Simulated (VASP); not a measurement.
Set up this calculation in VASP 6.6.1, as the native input.

- Task: single point
- Functional: PBE
- Potentials or basis: VASP PAW PBE potentials, release 64 (Cs_sv, Sb, Ag, Au)
- Cutoff: 520 eV
- k mesh: 6 × 6 × 6
- Occupations: fermi-dirac, width 0.1424 eV
- Spin: no spin polarisation
- Dipole correction: no
- k mesh for the DOS: 9 × 9 × 9
- Occupations for the DOS: tetrahedron
- Further INCAR settings: ALGO = Normal; EDIFF = 1e-06

The system is Cs2AgSbAu6.

```
CELL_PARAMETERS angstrom
0.00000 5.01378 5.01378
5.01378 0.00000 5.01378
5.01378 5.01378 0.00000
ATOMIC_POSITIONS crystal
Cs 0.25000 0.25000 0.25000
Cs 0.75000 0.75000 0.75000
Sb 0.00000 0.00000 0.00000
Ag 0.50000 0.50000 0.50000
Au 0.75373 0.24627 0.24627
Au 0.24627 0.75373 0.24627
Au 0.24627 0.75373 0.75373
Au 0.75373 0.24627 0.75373
Au 0.24627 0.24627 0.75373
Au 0.75373 0.75373 0.24627
```

The input as run:

POSCAR

```
Cs2AgSbAu6
1.0
    0.0000000000      5.0137810000      5.0137810000
    5.0137810000      0.0000000000      5.0137810000
    5.0137810000      5.0137810000      0.0000000000
Cs Sb Ag Au
2 1 1 6
Direct
    0.2500000000      0.2500000000      0.2500000000
    0.7500000000      0.7500000000      0.7500000000
    0.0000000000      0.0000000000      0.0000000000
    0.5000000000      0.5000000000      0.5000000000
    0.7537300000      0.2462700000      0.2462700000
    0.2462700000      0.7537300000      0.2462700000
    0.2462700000      0.7537300000      0.7537300000
    0.7537300000      0.2462700000      0.7537300000
    0.2462700000      0.2462700000      0.7537300000
    0.7537300000      0.7537300000      0.2462700000
```

INCAR.step1

```
SYSTEM = Cs2AgSbAu6
ALGO     = Normal         ! electronic algorithm
EDIFF    = 1E-6           ! SCF threshold, eV
ENCUT    = 520            ! plane-wave cutoff, eV
GGA      = PE             ! functional
ISIF     = 2              ! what is computed and relaxed
ISMEAR   = -1             ! smearing method
LASPH    = .TRUE.         ! aspherical terms in the spheres
LCHARG   = .TRUE.         ! write CHGCAR
LMAXMIX  = 4              ! l up to which the mixer works
LREAL    = .FALSE.        ! projectors in reciprocal space
LWAVE    = .FALSE.        ! write WAVECAR
NBANDS   = 61             ! bands
NELM     = 80             ! most SCF steps
PREC     = Accurate       ! precision mode
SIGMA    = 0.1424         ! smearing width, eV
```

KPOINTS.step1

```
k-points
0
G
  6 6 6
  0 0 0
```

INCAR.step2

```
SYSTEM = Cs2AgSbAu6
ALGO     = Normal         ! electronic algorithm
EDIFF    = 1E-6           ! SCF threshold, eV
ENCUT    = 520            ! plane-wave cutoff, eV
GGA      = PE             ! functional
ICHARG   = 11             ! starting density
ISIF     = 2              ! what is computed and relaxed
ISMEAR   = -5             ! smearing method
LASPH    = .TRUE.         ! aspherical terms in the spheres
LCHARG   = .FALSE.        ! write CHGCAR
LMAXMIX  = 4              ! l up to which the mixer works
LORBIT   = 11             ! projections on sites
LREAL    = .FALSE.        ! projectors in reciprocal space
LWAVE    = .FALSE.        ! write WAVECAR
NEDOS    = 2001           ! points of the DOS
NELM     = 80             ! most SCF steps
PREC     = Accurate       ! precision mode
SIGMA    = 0.1424         ! smearing width, eV
```

KPOINTS.step2

```
k-points
0
G
  9 9 9
  0 0 0
```

Potentials or basis: VASP PAW PBE potentials, release 64 (Cs_sv, Sb, Ag, Au).

The run is started by

```console
$ cat potpaw_PBE.64/Cs_sv/POTCAR potpaw_PBE.64/Sb/POTCAR potpaw_PBE.64/Ag/POTCAR potpaw_PBE.64/Au/POTCAR > POTCAR
$ cp INCAR.step1 INCAR
$ cp KPOINTS.step1 KPOINTS
$ mpirun -np 1 vasp_std > vasp.out
$ cp INCAR.step2 INCAR
$ cp KPOINTS.step2 KPOINTS
$ mpirun -np 1 vasp_std > vasp.out
```

Results of the run:

```
Valence electrons inside the program's atomic spheres : Cs 6.59; Sb 2.64; Ag 10.14; Au 9.77
```

Run time: 17 min on 1 thread of Intel Xeon 8481C (shared host), peak memory 0.7 GiB.
